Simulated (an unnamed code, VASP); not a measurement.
# Two plane-wave programs on HfSiO4

```
Hf Si O
1.0
    -3.32268    3.32268    3.00711
     3.32268   -3.32268    3.00711
     3.32268    3.32268   -3.00711
Hf Si O
2 2 8
Direct
  0.75000 0.25000 0.50000
  0.00000 0.00000 0.00000
  0.25000 0.75000 0.50000
  0.50000 0.50000 0.00000
  0.13473 0.31893 0.81581
  0.06893 0.75312 0.68419
  0.50312 0.31893 0.18419
  0.06893 0.38473 0.31581
  0.61527 0.93107 0.68419
  0.68107 0.86527 0.18419
  0.24688 0.93107 0.31581
  0.68107 0.49688 0.81581
```

Alike in both runs: functional PBE; k mesh 6 × 6 × 6; occupations gaussian, width 0.02 eV; no spin polarisation.

The unnamed code relaxed the structure, and its values are those at the end. VASP's run is a single point on that final structure, the one shown.

|  | VASP | unnamed code |
| --- | --- | --- |
| version | VASP 6.6.1 | unnamed code |
| potentials or method | VASP PAW PBE potentials, release 64 (Hf_pv, Si, O) | scalar-relativistic, plane waves, PAW |
| plane-wave cutoff (eV) | 600 | 420 |
| valence electrons in the cell | 76 | 108 |

|  | VASP | unnamed code | unnamed code less VASP |
| --- | --- | --- | --- |
| gap on the k mesh at the Fermi level (eV) | 5.27 | 5.33 | +0.055 |
| least direct gap on the mesh (eV) | 5.60 | 5.65 | +0.052 |
| pressure (GPa) | -1.9 | 0.0 | +1.86 |
| rms of the force components (eV/Å) | 0.085 | 0.000 | -0.0851 |

The functional is the same, so the differences come from potentials, cutoffs and numerics. VASP's potentials hold 76 valence electrons a cell and the unnamed code's 108, so a difference there can come from the potentials and not from the codes.

Neither program's run includes spin-orbit coupling.

Run times:

- unnamed code: 111 s of wall time on 1 thread of an Intel Xeon Platinum 8559C (Emerald Rapids), started by `dft run input.yaml --threads 1 --pin off --max-ram 3072MiB --backend cpu --events-out ev --progress --plain --runs-dir out`.

Each time is that of a single run on a host shared with other jobs, which can slow it. The unnamed code's time covers its whole relaxation, of 10 steps. The unnamed code was a development build. These times show the scale of the cost.
